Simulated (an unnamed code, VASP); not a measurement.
**HPbNO4 in VASP and in the unnamed code**

File INCAR:

```
PREC = Accurate
ENCUT = 520
EDIFF = 1E-6
ISMEAR = -1
SIGMA = 0.05
LREAL = F
LASPH = T
NELM = 80
ALGO = Normal
ISIF = 2
LWAVE = F
LCHARG = T
GGA = PE
LELF = T
LVHAR = T
NBANDS = 31
```

The input KPOINTS:

```
regular mesh
0
Gamma
  5 4 4
```

File POSCAR:

```
HPbNO4
1.0
    3.8795641876      0.1447926105      0.0907168386
   -0.2548768701      5.5635835833      0.1658008265
   -0.4851619473     -1.9399632859      5.7581335544
H Pb N O
1 1 1 4
Direct
    0.1091300000      0.6571800000      0.5446300000
    0.6102900000      0.5212700000      0.1510000000
    0.9158000000      0.9626300000      0.9586700000
    0.0138400000      0.1363900000      0.8808400000
    0.7239800000      0.0105700000      0.1285800000
    0.0038900000      0.7373200000      0.8704300000
    0.1192700000      0.5932400000      0.3765100000
```

File input.yaml:

```yaml
crystal:
  lattice:
    - [3.8795641876, 0.1447926105, 0.0907168386]
    - [-0.2548768701, 5.5635835833, 0.1658008265]
    - [-0.4851619473, -1.9399632859, 5.7581335544]
  atoms:
    - { symbol: H, position: [0.10913, 0.65718, 0.54463] }
    - { symbol: Pb, position: [0.61029, 0.52127, 0.151] }
    - { symbol: "N", position: [0.9158, 0.96263, 0.95867] }
    - { symbol: O, position: [0.01384, 0.13639, 0.88084] }
    - { symbol: O, position: [0.72398, 0.01057, 0.12858] }
    - { symbol: O, position: [0.00389, 0.73732, 0.87043] }
    - { symbol: O, position: [0.11927, 0.59324, 0.37651] }
kpoints:
  mp_grid: { grid: [5, 4, 4] }
scf:
  occupations: { method: fermi_dirac, width: 0.05 }
hamiltonian:
  xc: pbe
  pseudopotentials: { kind: all_electron, lapw: { basis_error: 0.003 } }
output:
  forces: true
  stress: true
  eigenvalues: true
```

Change from the starting cell: volume scaled by 1.02.

Alike in both runs: task single point; functional PBE; k mesh 5 × 4 × 4; occupations fermi-dirac, width 0.05 eV; no spin polarisation.

|  | VASP | unnamed code |
| --- | --- | --- |
| version | VASP 6.6.1 | unnamed code |
| potentials or method | VASP PAW PBE potentials, release 64 (H, Pb_d, N, O), cutoff 520 eV | all-electron LAPW, scalar-relativistic |

```tsv
	VASP	unnamed code	unnamed code less VASP
gap on the k mesh at the Fermi level (eV)	3.10	3.13	+0.028
least direct gap on the mesh (eV)	3.18	3.21	+0.030
pressure (GPa)	-1.0	-1.5	-0.54
traceless stress, the component that is largest in VASP (GPa)	0.28	0.74	+0.465
rms of the force components (eV/Å)	0.074	0.222	+0.1478
```

Atom by atom the forces differ by 0.158 eV/Å (rms over components). One of these differences is far larger than is usual between the two programs; its cause wasn't traced. The unnamed code ran all-electron here, and VASP with PAW potentials.

Spin-orbit coupling is off throughout.

Time and hardware:

- unnamed code: 58 s of wall time on 8 threads of an Intel Xeon Platinum 8488C (Sapphire Rapids), started by `dft run input.yaml --threads 8 --pin off --max-ram 24576MiB --backend cpu --events-out ev --progress --plain --runs-dir out`.

Each time is that of a single run on a host shared with other jobs, which can slow it. A run may also have computed things that aren't shown. The unnamed code was a development build. These times show the scale of the cost.
